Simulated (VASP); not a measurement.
Set up this calculation in VASP 6.6.1, as the native input.

```yaml
Task: single point
Functional: r2SCAN
Potentials_or_basis: VASP PAW PBE potentials, release 64 (Ga_d, N_h)
Cutoff: 1460 eV
k_mesh: 10 × 10 × 10
Occupations: gaussian, width 0.01 eV
Spin: no spin polarisation
Dipole_correction: no
Further_INCAR_settings: ALGO = Normal; EDIFF = 1e-06; NBANDS = 16
```

The system is GaN.

```
Ga N
1.0
     2.24895    2.24895    0.00000
    -2.24895    2.24895    0.00000
     0.00000    2.24895    2.24895
Ga N
1 1
Direct
  0.00000 0.00000 0.00000
  0.25000 0.75000 0.50000
```

The input as run:

POSCAR

```
GaN
1.0
    2.2489450353      2.2489450353      0.0000000000
   -2.2489450353      2.2489450353      0.0000000000
    0.0000000000      2.2489450353      2.2489450353
Ga N
1 1
Direct
    0.0000000000      0.0000000000      0.0000000000
    0.2500000000      0.7500000000      0.5000000000
```

INCAR.step1

```
SYSTEM = GaN
ALGO     = Normal         ! electronic algorithm
EDIFF    = 1E-5           ! SCF threshold, eV
ENCUT    = 1460           ! plane-wave cutoff, eV
GGA      = PE             ! functional
GGA_COMPAT= .False.      
ISMEAR   = 0              ! smearing method
LASPH    = .True.         ! aspherical terms in the spheres
LCHARG   = .False.        ! write CHGCAR
LREAL    = .False.        ! projectors in reciprocal space
LWAVE    = .True.         ! write WAVECAR
NBANDS   = 16             ! bands
NELM     = 120            ! most SCF steps
PREC     = Accurate       ! precision mode
SIGMA    = 0.01           ! smearing width, eV
```

INCAR.step2

```
SYSTEM = GaN
ALGO     = Normal         ! electronic algorithm
EDIFF    = 1E-6           ! SCF threshold, eV
ENCUT    = 1460           ! plane-wave cutoff, eV
GGA_COMPAT= .False.      
ISIF     = 2              ! what is computed and relaxed
ISMEAR   = 0              ! smearing method
ISTART   = 1            
LASPH    = .True.         ! aspherical terms in the spheres
LCHARG   = .False.        ! write CHGCAR
LMIXTAU  = .True.       
LREAL    = .False.        ! projectors in reciprocal space
LWAVE    = .False.        ! write WAVECAR
METAGGA  = R2SCAN         ! meta-GGA
NBANDS   = 16             ! bands
NELM     = 120            ! most SCF steps
PREC     = Accurate       ! precision mode
SIGMA    = 0.01           ! smearing width, eV
```

KPOINTS

```
k-points
0
Gamma
  10 10 10
  0 0 0
```

Potentials or basis: VASP PAW PBE potentials, release 64 (Ga_d, N_h).

Launch:

```sh
$ cat potpaw_PBE.64/Ga_d/POTCAR potpaw_PBE.64/N_h/POTCAR > POTCAR
$ cp INCAR.step1 INCAR
$ mpirun -np 1 vasp_std > vasp.out
$ cp INCAR.step2 INCAR
$ mpirun -np 1 vasp_std > vasp.out
```

It gave:

The pressure is 1.0 GPa and the band gap on the k mesh is 2.16 eV.

Caveat: the PAW data sets were made with another functional, which shifts forces and pressure a little.

It took 4 min on 1 thread of AMD EPYC 7R13 Processor (Zen 3), on a shared host, peak memory 0.29 GiB.
